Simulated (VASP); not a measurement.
# CdGa15N15 (a cell with a defect) in VASP: further runs

The runs below take CdGa15N15 (a cell with a defect) through relaxation of the atoms, single point, with PBE.

Everything below comes from runs of VASP 6.6.1. Logs are shortened: lines on timing, memory, paths and dates and some standing lists are left out, and cuts for length are marked.

## 1. The cell of the first run

The cell holds a defect, 31 atoms: a = 6.437 Å, b = 6.437 Å, c = 10.487 Å, α = 90.00°, β = 90.00°, γ = 120.00°.

## 2. Relaxation of the atoms, PBE

The input, INCAR:

```
SYSTEM = CdGa15N15
ALGO = Normal ; EDIFF = 1E-6
EDIFFG = -0.03 ; ENCUT = 520
GGA = PE ; IBRION = 2
ISIF = 2 ; ISMEAR = 0
LASPH = .TRUE. ; LCHARG = .FALSE.
LREAL = Auto ; LWAVE = .FALSE.
NELECT = 280.0 ; NELM = 100
NSW = 100 ; PREC = Accurate
SIGMA = 0.01
```

The input, KPOINTS:

```
Automatic mesh
0
Gamma
  1 1 1
  0.25 0.25 0.25
```

The input, POSCAR:

```
CdGa15N15
1.0
    6.4372426900      0.0000000000      0.0000000000
   -3.2186213500      5.5748157000      0.0000000000
    0.0000000000      0.0000000000     10.4870679900
Ga N Cd
15 15 1
Direct
    0.3333333300      0.1666666700      0.2495684300
    0.1666666700      0.3333333300      0.4995684300
    0.3333333300      0.1666666700      0.7495684300
    0.1666666700      0.3333333300      0.9995684300
    0.3333333300      0.6666666700      0.2495684300
    0.1666666700      0.8333333300      0.4995684300
    0.3333333300      0.6666666700      0.7495684300
    0.1666666700      0.8333333300      0.9995684300
    0.8333333300      0.1666666700      0.2495684300
    0.8333333300      0.1666666700      0.7495684300
    0.6666666700      0.3333333300      0.9995684300
    0.8333333300      0.6666666700      0.2495684300
    0.6666666700      0.8333333300      0.4995684300
    0.8333333300      0.6666666700      0.7495684300
    0.6666666700      0.8333333300      0.9995684300
    0.1666666700      0.3333333300      0.1879315700
    0.3333333300      0.1666666700      0.9379315700
    0.1666666700      0.3333333300      0.6879315700
    0.3333333300      0.6666666700      0.4379315700
    0.1666666700      0.8333333300      0.1879315700
    0.3333333300      0.6666666700      0.9379315700
    0.1666666700      0.8333333300      0.6879315700
    0.8333333300      0.1666666700      0.4379315700
    0.6666666700      0.3333333300      0.1879315700
    0.8333333300      0.1666666700      0.9379315700
    0.6666666700      0.3333333300      0.6879315700
    0.8333333300      0.6666666700      0.4379315700
    0.6666666700      0.8333333300      0.1879315700
    0.8333333300      0.6666666700      0.9379315700
    0.6666666700      0.8333333300      0.6879315700
    0.6666666700      0.3333333300      0.4995684300
```

Potentials or basis: VASP PAW PBE potentials, release 64 (Ga_d, N, Cd).

The run is started by

```bash
cat potpaw_PBE.64/Ga_d/POTCAR potpaw_PBE.64/N/POTCAR potpaw_PBE.64/Cd/POTCAR > POTCAR
mpirun -np 1 vasp_std > vasp.out
```

OUTCAR:

```text
SYSTEM = CdGa15N15
   EDIFF = 1E-6
   EDIFFG = -0.03
   ENCUT = 520
   GGA = PE
   IBRION = 2
   ISIF = 2
   ISMEAR = 0
   LASPH = .TRUE.
   LREAL = Auto
   NELECT = 280.0
   NELM = 100
   NSW = 100
   PREC = Accurate

 ion  position               nearest neighbor table
   1  0.333  0.167  0.250-  16 1.97  24 1.97  20 1.97  31 3.21
   2  0.167  0.333  0.500-  23 1.97  19 1.97  18 1.98  31 3.22  31 3.22
   3  0.333  0.167  0.750-  18 1.97  26 1.97  22 1.97  17 1.98  31 3.21
   4  0.167  0.333  1.000-  17 1.97  25 1.97  21 1.97  16 1.98
   5  0.333  0.667  0.250-  20 1.97  28 1.97  16 1.97  19 1.98
   6  0.167  0.833  0.500-  19 1.97  27 1.97  22 1.98  31 3.22  31 3.22
   7  0.333  0.667  0.750-  22 1.97  30 1.97  18 1.97  21 1.98
   8  0.167  0.833  1.000-  21 1.97  29 1.97  17 1.97  20 1.98
   9  0.833  0.167  0.250-  24 1.97  16 1.97  28 1.97  23 1.98  31 3.21
  10  0.833  0.167  0.750-  26 1.97  18 1.97  30 1.97  25 1.98  31 3.21
  11  0.667  0.333  1.000-  25 1.97  17 1.97  29 1.97  24 1.98
  12  0.833  0.667  0.250-  28 1.97  20 1.97  24 1.97  27 1.98  31 3.21
  13  0.667  0.833  0.500-  27 1.97  19 1.97  23 1.97  30 1.98  31 3.22  31 3.22
  14  0.833  0.667  0.750-  30 1.97  22 1.97  26 1.97  29 1.98  31 3.21
  15  0.667  0.833  1.000-  29 1.97  21 1.97  25 1.97  28 1.98
  16  0.167  0.333  0.188-   1 1.97   9 1.97   5 1.97   4 1.98
  17  0.333  0.167  0.938-   4 1.97  11 1.97   8 1.97   3 1.98
  18  0.167  0.333  0.688-   3 1.97  10 1.97   7 1.97   2 1.98
  19  0.333  0.667  0.438-   6 1.97  13 1.97   2 1.97   5 1.98
  20  0.167  0.833  0.188-   5 1.97  12 1.97   1 1.97   8 1.98
[... 8 lines left out ...]
  29  0.833  0.667  0.938-  15 1.97   8 1.97  11 1.97  14 1.98
  30  0.667  0.833  0.688-  14 1.97   7 1.97  10 1.97  13 1.98
  31  0.667  0.333  0.500-  23 1.97  27 1.97  26 1.98  10 3.21   9 3.21   3 3.21   1 3.21  14 3.21
                            12 3.21   6 3.22   6 3.22   2 3.22   2 3.22  13 3.22  13 3.22

  LATTYP: Found a hexagonal cell.
 ALAT       =     6.4372426900
 C/A-ratio  =     1.6291242221

  Lattice vectors:

 A1 = (   6.4372426900,   0.0000000000,   0.0000000000)
 A2 = (  -3.2186213500,   5.5748157000,   0.0000000000)
 A3 = (   0.0000000000,   0.0000000000,  10.4870679900)

Analysis of symmetry for initial positions (statically):
=====================================================================
 Subroutine PRICEL returns:
 Original cell was already a primitive cell.

 Routine SETGRP: Setting up the symmetry group for a
 hexagonal supercell.

 Subroutine GETGRP returns: Found  2 space group operations
 (whereof  2 operations were pure point group operations)
 out of a pool of 24 trial point group operations.

The static configuration has the point symmetry C_1h.

Analysis of symmetry for dynamics (positions and initial velocities):
=====================================================================
 Subroutine PRICEL returns:
 Original cell was already a primitive cell.

 Routine SETGRP: Setting up the symmetry group for a
 hexagonal supercell.

 Subroutine GETGRP returns: Found  2 space group operations
 (whereof  2 operations were pure point group operations)
 out of a pool of 24 trial point group operations.

The dynamic configuration has the point symmetry C_1h.

 Subroutine INISYM returns: Found  2 space group operations
 (whereof  2 operations are pure point group operations),
 and found     1 'primitive' translations

----------------------------------------------------------------------------------------

                                     Primitive cell

  volume of cell :     376.3436

  direct lattice vectors                    reciprocal lattice vectors
     6.437242690  0.000000000  0.000000000     0.155346015  0.089689064  0.000000000
    -3.218621350  5.574815700  0.000000000     0.000000000  0.179378127  0.000000000
     0.000000000  0.000000000 10.487067990     0.000000000  0.000000000  0.095355537

  length of vectors
     6.437242690  6.437242693 10.487067990     0.179378127  0.179378127  0.095355537

  position of ions in fractional coordinates (direct lattice)
     0.333333330  0.166666670  0.249568430
     0.166666670  0.333333330  0.499568430
     0.333333330  0.166666670  0.749568430
     0.166666670  0.333333330  0.999568430
     0.333333330  0.666666670  0.249568430
     0.166666670  0.833333330  0.499568430
[... 74 lines left out ...]

  Length of vectors
     0.179378127  0.179378127  0.095355537

  Shift w.r.t. Gamma in fractional coordinates (k-lattice)
     0.250000000  0.250000000  0.250000000

 Subroutine IBZKPT returns following result:
 ===========================================

 Found      3 irreducible k-points:

 Following reciprocal coordinates:
            Coordinates               Weight
  0.250000  0.250000  0.250000      4.000000
 -0.250000  0.500000  0.250000      4.000000
  0.500000  0.250000  0.250000      4.000000
   k-points           NKPTS =      3   k-points in BZ     NKDIM =      3   number of bands    NBANDS=    168
   number of dos      NEDOS =    301   number of ions     NIONS =     31
   total plane-waves  NPLWV = 184320
   dimension x,y,z NGX =    48 NGY =   48 NGZ =   80
   dimension x,y,z NGXF=    96 NGYF=   96 NGZF=  160
   ions per type =              15  15   1
   NGX,Y,Z   is equivalent  to a cutoff of  12.40, 12.40, 12.68 a.u.
   NGXF,Y,Z  is equivalent  to a cutoff of  24.79, 24.79, 25.36 a.u.
 SYSTEM =  CdGa15N15
   PREC   = accura    normal or accurate (medium, high low for compatibility)
   ISTART =      0    job   : 0-new  1-cont  2-samecut
   ICHARG =      2    charge: 1-file 2-atom 10-const
   ISPIN  =      1    spin polarized calculation?
   LNONCOLLINEAR =      F non collinear calculations
   LSORBIT =      F    spin-orbit coupling
   LASPH  =      T    aspherical Exc in radial PAW
   ENCUT  =  520.0 eV  38.22 Ry    6.18 a.u.  11.97 11.97 19.50*2*pi/ulx,y,z
   NELM   =    100;   NELMIN=  2; NELMDL= -5     # of ELM steps
   EDIFF  = 0.1E-05   stopping-criterion for ELM
   LREAL  =      T    real-space projection
   EDIFFG = -.3E-01   stopping-criterion for IOM
   NSW    =    100    number of steps for IOM
   IBRION =      2    ionic relax: 0-MD 1-quasi-New 2-CG
   NFREE  =      1    steps in history (QN), initial steepest desc. (CG)
   ISIF   =      2    stress and relaxation
   ISYM   =      2    0-nonsym 1-usesym 2-fastsym
   POTIM  = 0.5000    time-step for ionic-motion
   TEBEG  =    0.0;   TEEND  =   0.0 temperature during run
   PSTRESS=    0.0 pullay stress
   NELECT =     280.0000    total number of electrons
   NUPDOWN=      -1.0000    fix difference up-down
   EMIN   =  10.00;   EMAX   =-10.00  energy-range for DOS
   EFERMI =   0.00;   METHOD = LEGACY
   ISMEAR =     0;   SIGMA  =   0.01  broadening in eV -4-tet -1-fermi 0-gaus
   EFERMI_NEDOS =   21; number of points for ismear=-14 and -15
   IALGO  =     38    algorithm
   IMIX   =      4    mixing-type and parameters
     AMIX     =   0.40;   BMIX     =  1.00
     AMIX_MAG =   1.60;   BMIX_MAG =  1.00
  volume/ion in A,a.u.               =      12.14        81.93
  Fermi-wavevector in a.u.,A,eV,Ry     =   1.483426  2.803269 29.940355  2.200554
  Thomas-Fermi vector in A             =   2.597089
   LORBIT       =      0    0 simple, 1 ext, 2 COOP (PROOUT), +10 PAW based schemes
   GGA     = PE    functional components
   LHFCALC =     F    Hartree Fock is set to
   AEXX    =    0.0000 exact exchange contribution
   IVDW    =     0    specifies the selected vdW correction
   LEPSILON=     F    determine dielectric tensor
   LRPA    =     F    only Hartree local field effects (RPA)
 conjugate gradient relaxation of ions
 non-spin polarized calculation
 Gauss-broadening in eV      SIGMA  =   0.01
  energy-cutoff  :      520.00
  volume of cell :      376.34
 maximum number of plane-waves:     10144
   NGX = 23   NGY = 23   NGZ = 39

--------------------------------------- Ionic step        1  -------------------------------------------

 number of electron     279.9999676 magnetization

 Free energy of the ion-electron system (eV)
  ---------------------------------------------------
  ext. energy  EPLUGINS =         0.00000000
  ---------------------------------------------------
  free energy    TOTEN  =      -191.25054709 eV

  energy without entropy =     -191.25054709  energy(sigma->0) =     -191.25054709

------------------------ aborting loop because EDIFF is reached ----------------------------------------

  FORCE on cell =-STRESS in cart. coord.  units (eV):
  Direction    XX          YY          ZZ          XY          YZ          ZX
  --------------------------------------------------------------------------------------
  -------------------------------------------------------------------------------------
  Total      -17.7592385    -12.8959902     -9.0787395     -4.2116965     -1.6854748     -2.9193264
  in kB      -75.6049865    -54.9010683    -38.6501919    -17.9301191     -7.1754371    -12.4282147
  external PRESSURE =     -56.3854156 kB  Pullay stress =       0.0000000 kB
[... 176 lines left out ...]
  FREE ENERGIE OF THE ION-ELECTRON SYSTEM (eV)
  ---------------------------------------------------
  free  energy   TOTEN  =      -193.0794469497 eV

  energy  without entropy=     -193.0794469497  energy(sigma->0) =     -193.07944695

[... ionic steps 4 to 15 ...]

--------------------------------------- Ionic step       16  -------------------------------------------

 number of electron     280.0000024 magnetization

------------------------ aborting loop because EDIFF is reached ----------------------------------------
[... 125 lines left out ...]
--------------------------------------- Ionic step       18  -------------------------------------------

 number of electron     280.0000030 magnetization

 Free energy of the ion-electron system (eV)
  ---------------------------------------------------
  ext. energy  EPLUGINS =         0.00000000
  ---------------------------------------------------
  free energy    TOTEN  =      -193.84067955 eV

  energy without entropy =     -193.84067955  energy(sigma->0) =     -193.84067955

 E-fermi :   4.4214     XC(G=0): -11.3445

 val. band max:        4.3754156381   @ k =   0.2500   0.2500   0.2500
 cond. band min:       5.8124559703   @ k =  -0.2500   0.5000   0.2500
 fundamental gap:      1.4370403322
 Fermi energy:         4.4214297875

 k-point     1 :       0.2500    0.2500    0.2500
  band No.  band energies     occupation
      1     -10.8579      2.00000
      2     -10.6424      2.00000
      3     -10.5836      2.00000
      4     -10.4970      2.00000
      5     -10.4359      2.00000
      6     -10.3626      2.00000
[... 454 lines left out ...]
    151      10.5776      0.00000
    152      10.7006      0.00000
 [bands above 152 left out]

------------------------ aborting loop because EDIFF is reached ----------------------------------------

  FORCE on cell =-STRESS in cart. coord.  units (eV):
  Direction    XX          YY          ZZ          XY          YZ          ZX
  --------------------------------------------------------------------------------------
  -------------------------------------------------------------------------------------
  Total      -12.7705766     -9.8194197     -4.2311807     -2.5557769     -0.9795487     -1.6966229
  in kB      -54.3671552    -41.8034306    -18.0130673    -10.8805047     -4.1701544     -7.2228969
  external PRESSURE =     -38.0612177 kB  Pullay stress =       0.0000000 kB
[... 46 lines left out ...]
  FREE ENERGIE OF THE ION-ELECTRON SYSTEM (eV)
  ---------------------------------------------------
  free  energy   TOTEN  =      -193.8406795485 eV

  energy  without entropy=     -193.8406795485  energy(sigma->0) =     -193.84067955

 reached required accuracy - stopping structural energy minimisation
```

Wall time 1.9 h (1 thread of Intel Xeon Platinum 8175M at 2.50GHz (Skylake/Cascade Lake), shared host); peak memory 0.53 GiB.

What came out:

| Quantity | Value |
| --- | --- |
| Free energy | -193.8407 eV |
| Energy gained by relaxing | 83.6 meV/atom |
| Ionic steps | 18 |
| Largest force after relaxing | 0.028 eV/Å |

Forces on the atoms (eV/Å):
```
Ga   0.013  0.007  0.002
Ga   0.001  0.003  0.000
Ga  -0.008 -0.005  0.005
Ga   0.007 -0.006 -0.001
Ga   0.020  0.012 -0.015
Ga   0.003 -0.001  0.000
Ga  -0.012 -0.007  0.011
Ga  -0.002  0.009 -0.001
Ga   0.002 -0.004 -0.015
Ga  -0.013 -0.002  0.010
Ga   0.000  0.000  0.019
Ga  -0.003  0.003 -0.015
Ga  -0.006 -0.004 -0.007
Ga  -0.008 -0.010  0.010
Ga   0.007  0.004 -0.006
N    0.017 -0.001  0.017
N    0.005  0.003 -0.009
N   -0.004 -0.012  0.001
N   -0.003 -0.002  0.005
N    0.008  0.015  0.017
N    0.004  0.002  0.013
N   -0.012  0.003  0.001
N   -0.007 -0.002  0.000
N    0.016  0.009 -0.017
N   -0.003  0.003 -0.006
N   -0.010 -0.006 -0.003
N   -0.005 -0.005  0.000
N    0.012  0.007 -0.010
N    0.001 -0.005 -0.006
N   -0.008 -0.005 -0.001
Cd  -0.012 -0.007  0.002
```

The path:
| step | energy change (eV) | largest force (eV/Å) | pressure (GPa) |
| --- | --- | --- | --- |
| 1 | 0.0000 | 4.2582 | -5.64 |
| 2 | -1.8227 | 1.7057 | -5.59 |
| 3 | -1.8289 | 1.6374 | -5.50 |
| 4 | -2.2506 | 1.0542 | -4.86 |
| 5 | -2.3568 | 0.7801 | -4.34 |
| 6 | -2.5168 | 0.4822 | -3.89 |
| 7 | -2.5169 | 0.4799 | -3.90 |
| 8 | -2.5570 | 0.4169 | -3.79 |
| 9 | -2.5572 | 0.3859 | -3.79 |
| 10 | -2.5792 | 0.1382 | -3.83 |
| 11 | -2.5793 | 0.1511 | -3.83 |
| 12 | -2.5853 | 0.0790 | -3.83 |
| 13 | -2.5854 | 0.0912 | -3.83 |
| 14 | -2.5878 | 0.0697 | -3.83 |
| 15 | -2.5880 | 0.0967 | -3.83 |
| 16 | -2.5895 | 0.0368 | -3.82 |
| 17 | -2.5895 | 0.0437 | -3.82 |
| 18 | -2.5901 | 0.0278 | -3.81 |

Final structure:
```
CELL_PARAMETERS angstrom
6.43724 0.00000 0.00000
-3.21862 5.57482 0.00000
0.00000 0.00000 10.48707
ATOMIC_POSITIONS crystal
Ga 0.33655 0.16827 0.20495
Ga 0.13958 0.35414 0.51206
Ga 0.32976 0.16488 0.75626
Ga 0.16450 0.33763 0.99586
Ga 0.33900 0.66950 0.24767
Ga 0.13958 0.78544 0.51206
Ga 0.34046 0.67023 0.75267
Ga 0.16450 0.82687 0.99586
Ga 0.83802 0.16306 0.24530
Ga 0.82711 0.16223 0.75419
Ga 0.67206 0.33603 0.99478
Ga 0.83802 0.67496 0.24530
Ga 0.67531 0.83765 0.50373
Ga 0.82711 0.66488 0.75419
Ga 0.66637 0.83319 0.00030
N 0.16959 0.33902 0.18757
N 0.33091 0.16545 0.94474
N 0.16527 0.33294 0.69112
N 0.34244 0.67122 0.43862
N 0.16959 0.83057 0.18757
N 0.33543 0.66771 0.93767
N 0.16527 0.83233 0.69112
N 0.85127 0.15291 0.42997
N 0.67509 0.33755 0.19100
N 0.83353 0.16507 0.94053
N 0.65889 0.32945 0.70293
N 0.85127 0.69836 0.42997
N 0.66666 0.83333 0.18684
N 0.83353 0.66846 0.94053
N 0.66833 0.83417 0.68924
Cd 0.65167 0.32584 0.49749
```

Caveat: the k points lie up to 0.56 Å⁻¹ apart; the cell carries a net charge on a neutralising background, which shifts energy and pressure; the cell is charged against a uniform background, so pressure and absolute levels hang on convention.

## 3. Single point, PBE

The input, INCAR:

```
SYSTEM = CdGa15N15
PREC = Accurate
ENCUT = 520
EDIFF = 1E-6
ISMEAR = 0
SIGMA = 0.01
LREAL = Auto
LASPH = .True.
NELM = 120
ALGO = Normal
ISIF = 2
LWAVE = .False.
LCHARG = .True.
GGA = PE
LELF = .True.
LVHAR = .True.
NBANDS = 162
GGA_COMPAT = .False.
ISYM = -1
```

The input, KPOINTS:

```
explicit points
1
Reciprocal
  0.25000000   0.25000000   0.25000000 1
```

The input, POSCAR:

```
CdGa15N15
1.0
    6.4372426888      0.0000000007      0.0000000000
   -3.2186213488      5.5748157007      0.0000000000
    0.0000000000      0.0000000000     10.4870679900
Ga N Cd
15 15 1
Direct
    0.3427382522      0.1704378135      0.2462929482
    0.1585771187      0.3367616365      0.5010164433
    0.3333226515      0.1673158669      0.7530282969
    0.1673616601      0.3369525051      0.9992609375
    0.3417231184      0.6699291189      0.2487886445
    0.1572502219      0.8165385619      0.5023724012
    0.3369283251      0.6680053882      0.7492884525
    0.1674454419      0.8364857131      0.9997056439
    0.8412081983      0.1662334449      0.2490875410
    0.8297201128      0.1676483999      0.7488783394
    0.6685714596      0.3375190764      0.9981153581
    0.8410393668      0.6726198662      0.2509950263
    0.6785395388      0.8379560821      0.4989733904
    0.8304798942      0.6636577590      0.7492955024
    0.6682652757      0.8370269903      0.9989403484
    0.1753116265      0.3373818898      0.1885349714
    0.3327589794      0.1691062381      0.9412702824
    0.1650755052      0.3329266333      0.6887767180
    0.3418533509      0.6694660458      0.4378722733
    0.1741579810      0.8368097057      0.1892587125
    0.3344376563      0.6699399259      0.9380750370
    0.1667904743      0.8346029097      0.6893864470
    0.8428446590      0.1616586609      0.4336830066
    0.6762020866      0.3375717574      0.1884758118
    0.8352692301      0.1698183787      0.9389372056
    0.6618652936      0.3324199661      0.6967702890
    0.8443014745      0.6831433126      0.4336333907
    0.6714362787      0.8349831483      0.1861718612
    0.8355373503      0.6709683948      0.9392919109
    0.6682776827      0.8348728930      0.6882756339
    0.5859092371      0.2910712505      0.4861296062
```

Potentials or basis: VASP PAW PBE potentials, release 64 (Ga_d, N, Cd).

The run is started by

```bash
cat potpaw_PBE.64/Ga_d/POTCAR potpaw_PBE.64/N/POTCAR potpaw_PBE.64/Cd/POTCAR > POTCAR
mpirun -np 1 vasp_std > vasp.out
```

Wall time 2.6 min (1 thread of Intel Xeon Platinum 8488C (Sapphire Rapids), shared host); peak memory 0.44 GiB.

It converged, with:

* Free energy: -183.2584 eV
* Pressure: 0.9 GPa
* Largest force: 0.081 eV/Å
* Band gap on the k mesh: 2.47 eV

Forces on the atoms (eV/Å):
```
Ga  -0.007  0.001 -0.004
Ga  -0.001 -0.018 -0.008
Ga   0.015  0.012  0.005
Ga   0.003 -0.004  0.000
Ga  -0.001 -0.002 -0.004
Ga  -0.024 -0.040  0.002
Ga   0.003  0.000  0.002
Ga  -0.001  0.004 -0.003
Ga   0.002 -0.003  0.011
Ga  -0.013  0.005 -0.008
Ga  -0.001 -0.007 -0.003
Ga   0.000  0.006  0.020
Ga   0.024  0.010 -0.012
Ga  -0.007 -0.015 -0.006
Ga  -0.001  0.000  0.001
N   -0.002  0.003  0.003
N   -0.007 -0.002 -0.001
N   -0.001 -0.001  0.006
N   -0.004  0.022 -0.003
N    0.006 -0.003  0.007
N   -0.004  0.001  0.003
N    0.003  0.009 -0.006
N    0.057 -0.029 -0.020
N    0.002 -0.001 -0.004
N    0.005 -0.001  0.003
N    0.005  0.003  0.075
N    0.013  0.077 -0.019
N   -0.002 -0.001 -0.005
N    0.004  0.004  0.000
N   -0.001 -0.001  0.001
Cd  -0.065 -0.029 -0.030
```

Stress tensor (GPa, compression positive):
```
 0.55 -1.93 -0.74
-1.93 -0.49 -0.23
-0.74 -0.23  2.56
```

Levels at points of the mesh, in eV from the valence-band top:
```
           k point  band 139  band 140  band 141  band 142  band 143  band 144
(0.25, 0.25, 0.25)     -0.66     -0.30      0.00      2.47      2.78      3.54
```
